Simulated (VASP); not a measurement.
# Ga2As2O in VASP: single point with PBE

Aim: the single point of Ga2As2O with PBE.

All numbers are computed with VASP 6.6.1; they aren't measurements. Logs are shortened: lines on timing, memory, paths and dates and some standing lists are left out, and cuts for length are marked.

## (1) The cell of the first run

The cell holds a slab with vacuum, 5 atoms: a = 4.063 Å, b = 4.063 Å, c = 19.672 Å, α = 90.00°, β = 90.00°, γ = 120.00°.

## (2) Single point, PBE, collinear spin, ferromagnetic start

INCAR

```
SYSTEM = Ga2As2O
ALGO = Normal
DIPOL = 0.5 0.5 0.343
EDIFF = 1E-6
ENCUT = 520
GGA = PE
IDIPOL = 3
ISIF = 2
ISMEAR = 0
ISPIN = 2
LASPH = .True.
LCHARG = .False.
LDIPOL = .True.
LORBIT = 11
LREAL = .False.
LWAVE = .False.
MAGMOM = 0 0 0 0 2
NBANDS = 33
NELM = 150
PREC = Accurate
SIGMA = 0.05
```

KPOINTS

```
k-points
0
Gamma
  9 9 1
  0 0 0
```

POSCAR

```
Ga2As2O
1.0
    4.0629609260      0.0000000000      0.0000000000
   -2.0314804630      3.5186273765      0.0000000000
    0.0000000000      0.0000000000     19.6715433583
As Ga O
2 2 1
Direct
    0.0000000000      0.0000000000      0.2033394090
    0.3333333333      0.6666666666      0.3841855388
    0.3333333333      0.6666666666      0.2454992137
    0.6666666667      0.3333333333      0.4153991992
    1.5555555556      0.7777777778      0.4677884563
```

Potentials or basis: VASP PAW PBE potentials, release 64 (As, Ga_d, O).

On the command line:

```bash
cat potpaw_PBE.64/As/POTCAR potpaw_PBE.64/Ga_d/POTCAR potpaw_PBE.64/O/POTCAR > POTCAR
mpirun -np 1 vasp_std > vasp.out
```

OUTCAR:

```text
SYSTEM = Ga2As2O
   EDIFF = 1E-6
   ENCUT = 520
   GGA = PE
   ISIF = 2
   ISMEAR = 0
   ISPIN = 2
   LASPH = .True.
   LORBIT = 11
   LREAL = .False.
   NELM = 150
   PREC = Accurate

 ion  position               nearest neighbor table
   1  0.000  0.000  0.203-   3 2.49   3 2.49   3 2.49
   2  0.333  0.667  0.384-   5 1.82   4 2.42   4 2.42   4 2.42   3 2.73
   3  0.333  0.667  0.245-   1 2.49   1 2.49   1 2.49   2 2.73
   4  0.667  0.333  0.415-   5 2.31   5 2.31   2 2.42   2 2.42   2 2.42
   5  0.556  0.778  0.468-   2 1.82   4 2.31   4 2.31

  LATTYP: Found a hexagonal cell.
 ALAT       =     4.0629609260
 C/A-ratio  =     4.8416767270

  Lattice vectors:

 A1 = (   4.0629609260,   0.0000000000,   0.0000000000)
 A2 = (  -2.0314804630,   3.5186273765,   0.0000000000)
 A3 = (   0.0000000000,   0.0000000000,  19.6715433583)

Analysis of symmetry for initial positions (statically):
=====================================================================
 Subroutine PRICEL returns:
 Original cell was already a primitive cell.

 Routine SETGRP: Setting up the symmetry group for a
 hexagonal supercell.

 Subroutine GETGRP returns: Found  2 space group operations
 (whereof  2 operations were pure point group operations)
 out of a pool of 24 trial point group operations.

The static configuration has the point symmetry C_1h.

Analysis of symmetry for dynamics (positions and initial velocities):
=====================================================================
 Subroutine PRICEL returns:
 Original cell was already a primitive cell.

 Routine SETGRP: Setting up the symmetry group for a
 hexagonal supercell.

 Subroutine GETGRP returns: Found  2 space group operations
 (whereof  2 operations were pure point group operations)
 out of a pool of 24 trial point group operations.

The dynamic configuration has the point symmetry C_1h.

Analysis of structural, dynamic, and magnetic symmetry:
=====================================================================
 Subroutine PRICEL returns:
 Original cell was already a primitive cell.

 Routine SETGRP: Setting up the symmetry group for a
 hexagonal supercell.

 Subroutine GETGRP returns: Found  2 space group operations
 (whereof  2 operations were pure point group operations)
 out of a pool of 24 trial point group operations.

The overall configuration has the point symmetry C_1h.

 Subroutine INISYM returns: Found  2 space group operations
 (whereof  2 operations are pure point group operations),
 and found     1 'primitive' translations

----------------------------------------------------------------------------------------

                                     Primitive cell

  volume of cell :     281.2253

  direct lattice vectors                    reciprocal lattice vectors
     4.062960926  0.000000000  0.000000000     0.246125921  0.142100867  0.000000000
    -2.031480463  3.518627377  0.000000000     0.000000000  0.284201734  0.000000000
     0.000000000  0.000000000 19.671543358     0.000000000  0.000000000  0.050834852

  length of vectors
     4.062960926  4.062960926 19.671543358     0.284201734  0.284201734  0.050834852

  position of ions in fractional coordinates (direct lattice)
     0.000000000  0.000000000  0.203339409
     0.333333333  0.666666667  0.384185539
     0.333333333  0.666666667  0.245499214
     0.666666667  0.333333333  0.415399199
     0.555555556  0.777777778  0.467788456

  ion indices of the primitive-cell ions
   primitive index   ion index
                 1           1
                 2           2
                 3           3
                 4           4
                 5           5

----------------------------------------------------------------------------------------

 KPOINTS: k-points

Automatic generation of k-mesh.
 Grid dimensions read from file:
 generate k-points for:    9    9    1

 Generating k-lattice:

[... 42 lines left out ...]
   k-points           NKPTS =     25   k-points in BZ     NKDIM =     25   number of bands    NBANDS=     33
   number of dos      NEDOS =    301   number of ions     NIONS =      5
   total plane-waves  NPLWV = 135000
   dimension x,y,z NGX =    30 NGY =   30 NGZ =  150
   dimension x,y,z NGXF=    60 NGYF=   60 NGZF=  300
   ions per type =               2   2   1
   NGX,Y,Z   is equivalent  to a cutoff of  12.28, 12.28, 12.68 a.u.
   NGXF,Y,Z  is equivalent  to a cutoff of  24.55, 24.55, 25.35 a.u.
 SYSTEM =  Ga2As2O
   PREC   = accura    normal or accurate (medium, high low for compatibility)
   ISTART =      0    job   : 0-new  1-cont  2-samecut
   ICHARG =      2    charge: 1-file 2-atom 10-const
   ISPIN  =      2    spin polarized calculation?
   LNONCOLLINEAR =      F non collinear calculations
   LSORBIT =      F    spin-orbit coupling
   LASPH  =      T    aspherical Exc in radial PAW
   ENCUT  =  520.0 eV  38.22 Ry    6.18 a.u.   7.55  7.55 36.58*2*pi/ulx,y,z
   NELM   =    150;   NELMIN=  2; NELMDL= -5     # of ELM steps
   EDIFF  = 0.1E-05   stopping-criterion for ELM
   LREAL  =      F    real-space projection
   EDIFFG = 0.1E-04   stopping-criterion for IOM
   NSW    =      0    number of steps for IOM
   IBRION =     -1    ionic relax: 0-MD 1-quasi-New 2-CG
   NFREE  =      0    steps in history (QN), initial steepest desc. (CG)
   ISIF   =      2    stress and relaxation
   ISYM   =      2    0-nonsym 1-usesym 2-fastsym
   POTIM  = 0.5000    time-step for ionic-motion
   TEBEG  =    0.0;   TEEND  =   0.0 temperature during run
   PSTRESS=    0.0 pullay stress
   NELECT =      42.0000    total number of electrons
   NUPDOWN=      -1.0000    fix difference up-down
   EMIN   =  10.00;   EMAX   =-10.00  energy-range for DOS
   EFERMI =   0.00;   METHOD = LEGACY
   ISMEAR =     0;   SIGMA  =   0.05  broadening in eV -4-tet -1-fermi 0-gaus
   EFERMI_NEDOS =   21; number of points for ismear=-14 and -15
   IALGO  =     38    algorithm
   IMIX   =      4    mixing-type and parameters
     AMIX     =   0.40;   BMIX     =  1.00
     AMIX_MAG =   1.60;   BMIX_MAG =  1.00
  volume/ion in A,a.u.               =      56.25       379.56
  Fermi-wavevector in a.u.,A,eV,Ry     =   0.868573  1.641366 10.264502  0.754420
  Thomas-Fermi vector in A             =   1.987271
   LORBIT       =     11    0 simple, 1 ext, 2 COOP (PROOUT), +10 PAW based schemes
   GGA     = PE    functional components
   LHFCALC =     F    Hartree Fock is set to
   AEXX    =    0.0000 exact exchange contribution
   IVDW    =     0    specifies the selected vdW correction
   LEPSILON=     F    determine dielectric tensor
   LRPA    =     F    only Hartree local field effects (RPA)
 spin polarized calculation
 Gauss-broadening in eV      SIGMA  =   0.05
  energy-cutoff  :      520.00
  volume of cell :      281.23
 maximum number of plane-waves:      7629
 NGX is ok and might be reduce to    30

 dipolmoment           0.000000      0.000000     -0.085253 electrons x Angstroem

 number of electron      41.9999997 magnetization      -0.0002675

 number of electron      41.9999997 magnetization       0.0000784

 dipolmoment           0.000000      0.000000      0.052350 electrons x Angstroem

 Free energy of the ion-electron system (eV)
  ---------------------------------------------------
  ext. energy  EPLUGINS =         0.00000000
  ---------------------------------------------------
  free energy    TOTEN  =       -20.41858115 eV

  energy without entropy =      -20.41656895  energy(sigma->0) =      -20.41757505

 E-fermi :  -2.5844     XC(G=0):  -4.0763

 val. band max:       -2.6132476493   @ k =   0.3333  -0.0000   0.0000
 cond. band min:      -2.5679725491   @ k =   0.0000   0.0000   0.0000
 fundamental gap:      0.0452751002
 Fermi energy:        -2.5844361961

 spin component 1

 k-point     1 :       0.0000    0.0000    0.0000
  band No.  band energies     occupation
      1     -21.3465      1.00000
      2     -17.5451      1.00000
      3     -17.5406      1.00000
      4     -17.5260      1.00000
      5     -17.5129      1.00000
      6     -17.4187      1.00000
[... 853 lines left out ...]
     32       6.1130      0.00000
     33       6.3130      0.00000

 [... further k-points ...]

 spin component 2

 k-point     1 :       0.0000    0.0000    0.0000
  band No.  band energies     occupation
      1     -21.3465      1.00000
      2     -17.5451      1.00000
      3     -17.5406      1.00000
      4     -17.5260      1.00000
      5     -17.5129      1.00000
      6     -17.4187      1.00000
[... 853 lines left out ...]
     32       6.1201      0.00000
     33       6.3177      0.00000

 [... further k-points ...]

------------------------ aborting loop because EDIFF is reached ----------------------------------------

 vacuum level on the upper side and lower side of the slab       (xc-potential included)         0.322        -0.323

  FORCE on cell =-STRESS in cart. coord.  units (eV):
  Direction    XX          YY          ZZ          XY          YZ          ZX
  --------------------------------------------------------------------------------------
  -------------------------------------------------------------------------------------
  Total        1.8046222      0.2341826      0.7972136      1.3600406      0.5630009      0.9751468
  in kB       10.2811698      1.3341692      4.5418303      7.7483298      3.2074900      5.5555394
  external PRESSURE =       5.3857231 kB  Pullay stress =       0.0000000 kB

 VOLUME and BASIS-vectors are now :
 -----------------------------------------------------------------------------
  energy-cutoff  :      520.00
  volume of cell :      281.23
      direct lattice vectors                 reciprocal lattice vectors
     4.062960926  0.000000000  0.000000000     0.246125921  0.142100867  0.000000000
    -2.031480463  3.518627377  0.000000000     0.000000000  0.284201734  0.000000000
     0.000000000  0.000000000 19.671543358     0.000000000  0.000000000  0.050834852

 POSITION                                       TOTAL-FORCE (eV/Angst)
 -----------------------------------------------------------------------------------
      0.00000      0.00000      4.00000         0.031651      0.018274      0.408385
     -0.00000      2.34575      7.55752        -1.302747     -0.752141     -0.929182
     -0.00000      2.34575      4.82935         0.155467      0.089759     -0.529908
      2.03148      1.17288      8.17154         0.313461      0.180977      0.867900
      0.67716      2.73671      9.20212         0.802167      0.463132      0.182804
 -----------------------------------------------------------------------------------
    total drift:                               -0.000220     -0.000122     -0.001717

  FREE ENERGIE OF THE ION-ELECTRON SYSTEM (eV)
  ---------------------------------------------------
  free  energy   TOTEN  =       -20.4185811524 eV

  energy  without entropy=      -20.4165689484  energy(sigma->0) =      -20.41757505

 vacuum level on the upper side and lower side of the slab         3.630         2.966

 total charge

# of ion       s       p       d       tot
------------------------------------------
    1        1.257   1.452   0.022   2.731
    2        1.241   1.474   0.105   2.820
    3        0.927   0.680   9.973  11.579
    4        0.953   0.617  10.004  11.574
    5        1.600   3.305   0.000   4.905
--------------------------------------------------
tot          5.979   7.527  20.103  33.609

 magnetization (x)

# of ion       s       p       d       tot
------------------------------------------
    1       -0.000  -0.000  -0.000  -0.000
    2       -0.000   0.000   0.000   0.000
    3       -0.000  -0.000  -0.000  -0.000
    4       -0.000   0.000   0.000   0.000
    5        0.000  -0.000   0.000  -0.000
--------------------------------------------------
tot         -0.000  -0.000   0.000  -0.000
```

Wall time 16 min (1 thread of Intel Xeon 8259CL, shared host); peak memory 0.65 GiB.

What came out:

```yaml
Free_energy: -20.4186 eV
Largest_force: 1.768 eV/Å
Band_gap_on_the_k_mesh: zero (filled and empty bands overlap)
Net_moment: 0.00 μB per cell
Valence_electrons_inside_the_program's_atomic_spheres: As 2.73, 2.82; Ga 11.58, 11.57; O 4.91
```

Forces in eV/Å, atoms in the order of the input:
```
As   0.032  0.018  0.408
As  -1.303 -0.752 -0.929
Ga   0.155  0.090 -0.530
Ga   0.313  0.181  0.868
O    0.802  0.463  0.183
```

The gap in the log of VASP goes by the Fermi energy; the results here count the filled bands.